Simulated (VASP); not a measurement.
# BeTe (R3m) in VASP: single point with HSE06

Aim: the single point of BeTe with HSE06.

Program: VASP 6.6.1. These are calculated values, not measurements. Logs are shortened: lines on timing, memory, paths and dates and some standing lists are left out, and cuts for length are marked.

**1. The cell of the first run**

Symmetry: R3m, No. 160, trigonal system. The conventional cell has a = 4.000 Å, b = 4.000 Å, c = 10.191 Å, α = 90.00°, β = 90.00°, γ = 120.00°. Within 3.3 Å of Be (site symmetry 3m) lie 4 Te at 2.47 to 2.53 Å. Within 3.3 Å of Te (site symmetry 3m) lie 4 Be at 2.47 to 2.53 Å.

**2. Single point, HSE06 (strain along [111] +4.0%)**

The input, POSCAR:

```
BeTe
1.0
    0.0754299633      2.9040535856      2.9040535856
    2.9040535856      0.0754299633      2.9040535856
    2.9040535856      2.9040535856      0.0754299633
Be Te
1 1
Direct
    0.0009990109      0.0009990109      0.0009990109
    0.2490009891      0.2490009891      0.2490009891
```

The input, INCAR.step1:

```
SYSTEM = BeTe
ALGO = Normal
EDIFF = 1E-5
ENCUT = 520
GGA = PE
ISIF = 2
ISMEAR = 0
LASPH = .True.
LCHARG = .False.
LREAL = .False.
LWAVE = .True.
NBANDS = 11
NELM = 80
PREC = Accurate
SIGMA = 0.01
```

The input, INCAR.step2:

```
SYSTEM = BeTe
ALGO = Normal
EDIFF = 1E-6
ENCUT = 520
GGA = PE
HFSCREEN = 0.2079
ISIF = 2
ISMEAR = 0
ISTART = 1
LASPH = .True.
LCHARG = .False.
LHFCALC = .True.
LREAL = .False.
LWAVE = .False.
NBANDS = 11
NELM = 80
PREC = Accurate
PRECFOCK = Normal
SIGMA = 0.01
```

The input, KPOINTS:

```
k-points
0
Gamma
  6 6 6
  0 0 0
```

Potentials or basis: VASP PAW PBE potentials, release 64 (Be, Te).

Launch:

```bash
$ cat potpaw_PBE.64/Be/POTCAR potpaw_PBE.64/Te/POTCAR > POTCAR
$ cp INCAR.step1 INCAR
$ mpirun -np 1 vasp_std > vasp.out
$ cp INCAR.step2 INCAR
$ mpirun -np 1 vasp_std > vasp.out
```

OUTCAR:

```text
SYSTEM = BeTe
   EDIFF = 1E-6
   ENCUT = 520
   GGA = PE
   HFSCREEN = 0.2079
   ISIF = 2
   ISMEAR = 0
   ISTART = 1
   LASPH = .True.
   LHFCALC = .True.
   LREAL = .False.
   NELM = 80
   PREC = Accurate
   PRECFOCK = Normal

 ion  position               nearest neighbor table
   1  0.001  0.001  0.001-   2 2.47   2 2.47   2 2.47   2 2.53
   2  0.249  0.249  0.249-   1 2.47   1 2.47   1 2.47   1 2.53

  LATTYP: Found a trigonal (rhomboedric) cell.
 ALAT       =     4.1076445970
 COS(alpha) =     0.5257966616

  Lattice vectors:

 A1 = (   0.0754299633,   2.9040535856,   2.9040535856)
 A2 = (   2.9040535856,   0.0754299633,   2.9040535856)
 A3 = (   2.9040535856,   2.9040535856,   0.0754299633)

Analysis of symmetry for initial positions (statically):
=====================================================================
 Subroutine PRICEL returns:
 Original cell was already a primitive cell.

 Routine SETGRP: Setting up the symmetry group for a
 trigonal (rhombohedral) supercell.

 Subroutine GETGRP returns: Found  6 space group operations
 (whereof  6 operations were pure point group operations)
 out of a pool of 12 trial point group operations.

The static configuration has the point symmetry C_3v.

Analysis of symmetry for dynamics (positions and initial velocities):
=====================================================================
 Subroutine PRICEL returns:
 Original cell was already a primitive cell.

 Routine SETGRP: Setting up the symmetry group for a
 trigonal (rhombohedral) supercell.

 Subroutine GETGRP returns: Found  6 space group operations
 (whereof  6 operations were pure point group operations)
 out of a pool of 12 trial point group operations.

The dynamic configuration has the point symmetry C_3v.

 Subroutine INISYM returns: Found  6 space group operations
 (whereof  6 operations are pure point group operations),
 and found     1 'primitive' translations

----------------------------------------------------------------------------------------

                                     Primitive cell

  volume of cell :      47.0748

  direct lattice vectors                    reciprocal lattice vectors
     0.075429963  2.904053586  2.904053586    -0.179030626  0.174498205  0.174498205
     2.904053586  0.075429963  2.904053586     0.174498205 -0.179030626  0.174498205
[... 94 lines left out ...]
   TEBEG  =    0.0;   TEEND  =   0.0 temperature during run
   PSTRESS=    0.0 pullay stress
   NELECT =       8.0000    total number of electrons
   NUPDOWN=      -1.0000    fix difference up-down
   EMIN   =  10.00;   EMAX   =-10.00  energy-range for DOS
   EFERMI =   0.00;   METHOD = LEGACY
   ISMEAR =     0;   SIGMA  =   0.01  broadening in eV -4-tet -1-fermi 0-gaus
   EFERMI_NEDOS =   21; number of points for ismear=-14 and -15
   IALGO  =     38    algorithm
   IMIX   =      1    mixing-type and parameters
     AMIX     =   0.40;   BMIX     =  1.00
     AMIX_MAG =   1.60;   BMIX_MAG =  1.00
  volume/ion in A,a.u.               =      23.54       158.84
  Fermi-wavevector in a.u.,A,eV,Ry     =   0.906794  1.713592 11.187731  0.822275
  Thomas-Fermi vector in A             =   2.030524
   LORBIT       =      0    0 simple, 1 ext, 2 COOP (PROOUT), +10 PAW based schemes
   GGA     = PE    functional components
   LHFCALC =     T    Hartree Fock is set to
   PRECFOCK=normal    Normal, Fast or Accurate (Low or Medium for compatibility)
   ENCUT4O =  -1.0   cutoff for four orbital integrals eV
   NKREDX  =     1    reduce k-point grid by
   NKREDY  =     1    reduce k-point grid by
   NKREDZ  =     1    reduce k-point grid by
   AEXX    =    0.2500 exact exchange contribution
   HFSCREEN=    0.2079 screening length (either q_TF or 0.3 A-1)
   HFSCREENC=   0.2079 screening length for correlation (either q_TF or 0.3 A-1)
   ENCUTFOCK=  -1.0 apply spherical cutoff to Coloumb kernel
   IVDW    =     0    specifies the selected vdW correction
   LEPSILON=     F    determine dielectric tensor
   LRPA    =     F    only Hartree local field effects (RPA)
 non-spin polarized calculation
 Gauss-broadening in eV      SIGMA  =   0.01
  energy-cutoff  :      520.00
  volume of cell :       47.07
 maximum number of plane-waves:      1283
 NGX is ok and might be reduce to    32
  NGX = 24; NGY = 24; NGZ = 24

 number of electron       8.0000000 magnetization

 Free energy of the ion-electron system (eV)
  ---------------------------------------------------
  ext. energy  EPLUGINS =         0.00000000
  ---------------------------------------------------
  free energy    TOTEN  =        -8.71359559 eV

  energy without entropy =       -8.71359559  energy(sigma->0) =       -8.71359559

 E-fermi :   4.1723     XC(G=0):  -7.4010

 val. band max:        4.1315747695   @ k =   0.0000   0.0000   0.0000
 cond. band min:       6.7740732245   @ k =   0.5000   0.5000   0.0000
 fundamental gap:      2.6424984550
 Fermi energy:         4.1723324261

 k-point     1 :       0.0000    0.0000    0.0000
  band No.  band energies     occupation
      1      -9.0453      2.00000
      2       3.8637      2.00000
      3       4.1316      2.00000
      4       4.1316      2.00000
      5       7.9172      0.00000
      6       8.6266      0.00000
      7       8.6976      0.00000
      8       8.6976      0.00000
      9      13.3307      0.00000
     10      15.2236      0.00000
     11      15.2236      0.00000
[... 309 lines left out ...]
 k-point    24 :      -0.3333    0.5000    0.1667
  band No.  band energies     occupation
      1      -7.1371      2.00000
      2      -0.9766      2.00000
      3       0.6220      2.00000
      4       0.9788      2.00000
      5       8.4764      0.00000
      6       9.2292      0.00000
      7      12.0801      0.00000
      8      12.7636      0.00000
      9      15.9259      0.00000
     10      16.6455      0.00000
     11      17.9203      0.00000

 [... further k-points ...]
[... 5 lines left out ...]
  --------------------------------------------------------------------------------------
  -------------------------------------------------------------------------------------
  Total       -0.8718477     -0.8718477     -0.8718477     -0.3692045     -0.3692045     -0.3692045
  in kB      -29.6730617    -29.6730617    -29.6730617    -12.5657607    -12.5657607    -12.5657607
  external PRESSURE =     -29.6730617 kB  Pullay stress =       0.0000000 kB

 VOLUME and BASIS-vectors are now :
 -----------------------------------------------------------------------------
  energy-cutoff  :      520.00
  volume of cell :       47.07
      direct lattice vectors                 reciprocal lattice vectors
     0.075429963  2.904053586  2.904053586    -0.179030626  0.174498205  0.174498205
     2.904053586  0.075429963  2.904053586     0.174498205 -0.179030626  0.174498205
     2.904053586  2.904053586  0.075429963     0.174498205  0.174498205 -0.179030626

 POSITION                                       TOTAL-FORCE (eV/Angst)
 -----------------------------------------------------------------------------------
      0.00588      0.00588      0.00588        -0.001437     -0.001437     -0.001437
      1.46501      1.46501      1.46501         0.001437      0.001437      0.001437
 -----------------------------------------------------------------------------------
    total drift:                                0.000011      0.000010      0.000009

  FREE ENERGIE OF THE ION-ELECTRON SYSTEM (eV)
  ---------------------------------------------------
  free  energy   TOTEN  =        -8.7135955851 eV

  energy  without entropy=       -8.7135955851  energy(sigma->0) =       -8.71359559
```

OUTCAR.step1:

```text
SYSTEM = BeTe
   EDIFF = 1E-5
   ENCUT = 520
   GGA = PE
   ISIF = 2
   ISMEAR = 0
[... 560 lines left out ...]
      0.00588      0.00588      0.00588         0.007231      0.007231      0.007231
      1.46501      1.46501      1.46501        -0.007231     -0.007231     -0.007231
 -----------------------------------------------------------------------------------
    total drift:                               -0.000004     -0.000004     -0.000004

  FREE ENERGIE OF THE ION-ELECTRON SYSTEM (eV)
  ---------------------------------------------------
  free  energy   TOTEN  =        -7.5965311457 eV

  energy  without entropy=       -7.5965311457  energy(sigma->0) =       -7.59653115
```

Run time: 19 min. Hardware: 1 thread of Intel Xeon Platinum 8375C at 2.90GHz (Ice Lake), shared host; peak memory 0.31 GiB.

Results:

```yaml
Free_energy: -8.7136 eV
Pressure: -3.0 GPa
Band_gap_on_the_k_mesh: 2.64 eV (least direct gap 3.79 eV)
```

Forces in eV/Å, atoms in the order of the input:
```
Be  -0.001 -0.001 -0.001
Te   0.001  0.001  0.001
```

Stress tensor (GPa, compression positive):
```
-2.97 -1.26 -1.26
-1.26 -2.97 -1.26
-1.26 -1.26 -2.97
```

Levels at points of the mesh, in eV from the valence-band top:
```csv
k point,band 1,band 2,band 3,band 4,band 5,band 6,band 7,band 8,band 9
"(0.00, 0.00, 0.00)",-13.18,-0.27,0.00,0.00,3.79,4.50,4.57,4.57,9.20
"(0.50, 0.00, 0.00)",-11.75,-5.84,-1.32,-1.24,3.49,5.25,5.49,8.70,11.47
"(0.50, 0.50, 0.00)",-11.29,-5.45,-2.89,-2.62,2.64,3.40,10.55,10.60,12.50
"(0.50, 0.50, 0.50)",-11.94,-5.84,-1.02,-1.02,3.90,5.55,5.55,8.93,11.69
```

Caveat: the cell differs from its parent crystal (strain along [111] +4.0%); the PAW data sets were made with another functional, which shifts forces and pressure a little; spin-orbit coupling is left out, which moves the levels of the heavy elements. A k mesh can miss the band edges.
